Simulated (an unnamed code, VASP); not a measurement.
# One calculation of C, two programs

File INCAR:

```
PREC     = Accurate       # precision mode
ENCUT    = 520            # plane-wave cutoff, eV
EDIFF    = 1E-6           # SCF threshold, eV
ISMEAR   = 0              # smearing method
SIGMA    = 0.05           # smearing width, eV
LREAL    = False          # projectors in reciprocal space
LASPH    = True           # aspherical terms in the spheres
NELM     = 60             # most SCF steps
ALGO     = Normal         # electronic algorithm
ISIF     = 2              # what is computed and relaxed
LWAVE    = False          # write WAVECAR
LCHARG   = True           # write CHGCAR
LELF     = True           # ELF
LVHAR    = True         
NBANDS   = 26             # bands
```

File KPOINTS:

```
Automatic mesh
0
Gamma
  12 12 4
```

The input POSCAR:

```
C
1.0
    2.5477576841      0.0000000000      0.0000000000
   -1.2738788420      2.2064228771      0.0000000000
    0.0000000000      0.0000000000      7.8306598603
C
8
Direct
    0.0000000000      0.0000000000      0.0987800240
    0.0000000000      0.0000000000      0.5987800240
    0.0000000000      0.0000000000      0.4012199760
    0.0000000000      0.0000000000      0.9012199760
    0.3333333333      0.6666666667      0.1510010552
    0.6666666667      0.3333333333      0.6510010552
    0.3333333333      0.6666666667      0.3489989448
    0.6666666667      0.3333333333      0.8489989448
```

Input for the unnamed code:

```yaml
crystal:
  lattice:
    - [2.5477576841, 0.0, 0.0]
    - [-1.273878842, 2.2064228771, 0.0]
    - [0.0, 0.0, 7.8306598603]
  atoms:
    - { symbol: C, position: [0.0, 0.0, 0.098780024] }
    - { symbol: C, position: [0.0, 0.0, 0.598780024] }
    - { symbol: C, position: [0.0, 0.0, 0.401219976] }
    - { symbol: C, position: [0.0, 0.0, 0.901219976] }
    - { symbol: C, position: [0.3333333333, 0.6666666667, 0.1510010552] }
    - { symbol: C, position: [0.6666666667, 0.3333333333, 0.6510010552] }
    - { symbol: C, position: [0.3333333333, 0.6666666667, 0.3489989448] }
    - { symbol: C, position: [0.6666666667, 0.3333333333, 0.8489989448] }
basis:
  ecutwfc: 520.0
kpoints:
  mp_grid: { grid: [12, 12, 4] }
hamiltonian:
  xc: lda
  pseudopotentials: { kind: paw, paw: { folder: soft_1 } }
scf:
  occupations: { method: gaussian, width: 0.05 }
output:
  forces: true
  stress: true
  eigenvalues: true
```

Change from the starting cell: mode 21 frozen in at +0.048 Å, strain +e along z and -e/2 along x and y -0.0467.

Alike in both runs: task single point; functional LDA; k mesh 12 × 12 × 4; occupations gaussian, width 0.05 eV; no spin polarisation.

|  | VASP | unnamed code |
| --- | --- | --- |
| version | VASP 6.6.1 | unnamed code |
| potentials or method | VASP PAW LDA potentials, release 64 (C), cutoff 520 eV | scalar-relativistic, plane waves, PAW |
| valence electrons in the cell | 32 | 32 |

VASP gave:

| Quantity | Value |
| --- | --- |
| gap on the k mesh at the Fermi level (eV) | 2.43 |
| least direct gap on the mesh (eV) | 4.05 |
| pressure (GPa) | 3.9 |
| traceless stress, the component that is largest in VASP (GPa) | 54.35 |
| rms of the force components (eV/Å) | 1.602 |

Problem. Which values does the unnamed code return?

Solution. gap on the k mesh at the Fermi level (eV): 2.45; least direct gap on the mesh (eV): 4.06; pressure (GPa): 2.2; traceless stress, the component that is largest in VASP (GPa): 54.45; rms of the force components (eV/Å): 1.606.

LDA's correlation is that of Perdew and Zunger in VASP and of Perdew and Wang (1992) in the unnamed code. Atom by atom the forces differ by 0.004 eV/Å (rms over components).

Run times:

- unnamed code: 4.3 s of wall time on 2 threads of an Arm Neoverse N1, started by `dft run input.yaml --threads 2 --pin off --max-ram 4096MiB --backend cpu --events-out ev --progress --plain --runs-dir out`.

Each run was timed once on a host shared with other jobs, which can slow it. A time includes anything else that the run computed. The unnamed code was a development build. These times show the scale of the cost.
